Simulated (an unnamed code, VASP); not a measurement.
One calculation of LiTi3NbP6O24, two programs

File POSCAR:

```
LiTi3NbP6O24
1.0
    4.3343599265      2.5024438703      7.3268650741
   -4.3343599265      2.5024438703      7.3268650741
    0.0000000000     -5.0048877407      7.3268650741
Li Ti Nb P O
1 3 1 6 24
Direct
    0.9946330000      0.9946330000      0.9946330000
    0.8547770000      0.8547770000      0.8547770000
    0.6396960000      0.6396960000      0.6396960000
    0.3596700000      0.3596700000      0.3596700000
    0.1438100000      0.1438100000      0.1438100000
    0.2493830000      0.5433160000      0.9654250000
    0.9654250000      0.2493830000      0.5433160000
    0.5433160000      0.9654250000      0.2493830000
    0.4675950000      0.0325920000      0.7450550000
    0.0325920000      0.7450550000      0.4675950000
    0.7450550000      0.4675950000      0.0325920000
    0.7188880000      0.4967270000      0.8613320000
    0.4967270000      0.8613320000      0.7188880000
    0.0764860000      0.7239020000      0.9393570000
    0.8613320000      0.7188880000      0.4967270000
    0.4219480000      0.5640480000      0.7859720000
    0.2137500000      0.3718470000      0.9966460000
    0.9393570000      0.0764860000      0.7239020000
    0.7859720000      0.4219480000      0.5640480000
    0.5640480000      0.7859720000      0.4219480000
    0.6330370000      0.0020530000      0.7854820000
    0.2822030000      0.0602310000      0.9192140000
    0.0020530000      0.7854820000      0.6330370000
    0.9966460000      0.2137500000      0.3718470000
    0.7239020000      0.9393570000      0.0764860000
    0.3718470000      0.9966460000      0.2137500000
    0.4391860000      0.2129360000      0.5761720000
    0.2129360000      0.5761720000      0.4391860000
    0.0602310000      0.9192140000      0.2822030000
    0.7854820000      0.6330370000      0.0020530000
    0.5761720000      0.4391860000      0.2129360000
    0.1379180000      0.2798460000      0.5048670000
    0.9192140000      0.2822030000      0.0602310000
    0.5048670000      0.1379180000      0.2798460000
    0.2798460000      0.5048670000      0.1379180000
```

File INCAR.step1:

```
  PREC = Accurate
  ENCUT = 520
  ISMEAR = -1
  SIGMA = 0.02
  LREAL = Auto
  LASPH = T
  NELM = 100
  NBANDS = 136
  GGA = PE
  ALGO = Normal
  EDIFF = 1E-4
  LWAVE = T
  LCHARG = F
  LUSENCCL = F
```

Contents of INCAR.step2:

```
  PREC = Accurate
  ENCUT = 520
  EDIFF = 1E-8
  ISMEAR = -1
  SIGMA = 0.02
  LREAL = Auto
  LASPH = T
  NELM = 100
  ALGO = Normal
  ISIF = 2
  LWAVE = F
  LCHARG = F
  METAGGA = R2SCAN
  LMIXTAU = T
  LEFG = T
  NBANDS = 136
  ISTART = 1
  LUSENCCL = F
```

File KPOINTS:

```
regular mesh
0
Gamma
  3 3 3
```

Input for the unnamed code:

```yaml
crystal:
  lattice:
    - [4.3343599265, 2.5024438703, 7.3268650741]
    - [-4.3343599265, 2.5024438703, 7.3268650741]
    - [0.0, -5.0048877407, 7.3268650741]
  atoms:
    - { symbol: Li, position: [0.994633, 0.994633, 0.994633] }
    - { symbol: Ti, position: [0.854777, 0.854777, 0.854777] }
    - { symbol: Ti, position: [0.639696, 0.639696, 0.639696] }
    - { symbol: Ti, position: [0.35967, 0.35967, 0.35967] }
    - { symbol: Nb, position: [0.14381, 0.14381, 0.14381] }
    - { symbol: P, position: [0.249383, 0.543316, 0.965425] }
    - { symbol: P, position: [0.965425, 0.249383, 0.543316] }
    - { symbol: P, position: [0.543316, 0.965425, 0.249383] }
    - { symbol: P, position: [0.467595, 0.032592, 0.745055] }
    - { symbol: P, position: [0.032592, 0.745055, 0.467595] }
    - { symbol: P, position: [0.745055, 0.467595, 0.032592] }
    - { symbol: O, position: [0.718888, 0.496727, 0.861332] }
    - { symbol: O, position: [0.496727, 0.861332, 0.718888] }
    - { symbol: O, position: [0.076486, 0.723902, 0.939357] }
    - { symbol: O, position: [0.861332, 0.718888, 0.496727] }
    - { symbol: O, position: [0.421948, 0.564048, 0.785972] }
    - { symbol: O, position: [0.21375, 0.371847, 0.996646] }
    - { symbol: O, position: [0.939357, 0.076486, 0.723902] }
    - { symbol: O, position: [0.785972, 0.421948, 0.564048] }
    - { symbol: O, position: [0.564048, 0.785972, 0.421948] }
    - { symbol: O, position: [0.633037, 0.002053, 0.785482] }
    - { symbol: O, position: [0.282203, 0.060231, 0.919214] }
    - { symbol: O, position: [0.002053, 0.785482, 0.633037] }
    - { symbol: O, position: [0.996646, 0.21375, 0.371847] }
    - { symbol: O, position: [0.723902, 0.939357, 0.076486] }
    - { symbol: O, position: [0.371847, 0.996646, 0.21375] }
    - { symbol: O, position: [0.439186, 0.212936, 0.576172] }
    - { symbol: O, position: [0.212936, 0.576172, 0.439186] }
    - { symbol: O, position: [0.060231, 0.919214, 0.282203] }
    - { symbol: O, position: [0.785482, 0.633037, 0.002053] }
    - { symbol: O, position: [0.576172, 0.439186, 0.212936] }
    - { symbol: O, position: [0.137918, 0.279846, 0.504867] }
    - { symbol: O, position: [0.919214, 0.282203, 0.060231] }
    - { symbol: O, position: [0.504867, 0.137918, 0.279846] }
    - { symbol: O, position: [0.279846, 0.504867, 0.137918] }
kpoints:
  mp_grid: { grid: [3, 3, 3] }
scf:
  occupations: { method: fermi_dirac, width: 0.02 }
hamiltonian:
  xc: r2scan
  pseudopotentials: { kind: paw }
output:
  forces: true
  stress: true
  populations: true
  efg:
    quadrupole_moments_barn: { Li: -0.0401, Ti: 0.247, Nb: -0.32, O: -0.02558 }
    contact_densities: true
  write_density: true
  write_potential: true
  elf: true
  volumetric_format: npy
```

Alike in both runs: task electric field gradients; functional r2SCAN; k mesh 3 × 3 × 3; occupations fermi-dirac, width 0.02 eV; no spin polarisation.

```csv
,VASP,unnamed code
version,VASP 6.6.1,unnamed code
potentials or method,"VASP PAW PBE potentials, release 64 (Li_sv, Ti_sv, Nb_sv, P, O)","plane-wave PAW, scalar-relativistic"
plane-wave cutoff (eV),520,500
valence electrons in the cell,226,226
```

```csv
,VASP,unnamed code,unnamed code less VASP
gap on the k mesh at the Fermi level (eV),2.94,2.94,-0.009
rms of the force components (eV/Å),0.244,0.183,-0.0607
size of Vzz on the site where it differs most (V/Å²),94.0,97.3,+3.35
```

VASP's potentials were made for PBE, not for r2SCAN. Atom by atom the forces differ by 0.083 eV/Å (rms over components). With one functional, cell and mesh, what is left measures potentials, basis and numerics.

Noted on VASP's run: the cutoff is under 1.25 times that of the potentials, so the pressure is a little rough.

Time and hardware:

- unnamed code: 183 s of wall time on 1 thread of an Arm Neoverse V2, started by `dft run input.yaml --threads 1 --pin off --max-ram 2560MiB --backend cpu --events-out ev --progress --plain --runs-dir out`.

Each time is that of a single run on a host shared with other jobs, which can slow it. A time includes anything else that the run computed. The unnamed code was a development build. These times show the scale of the cost.
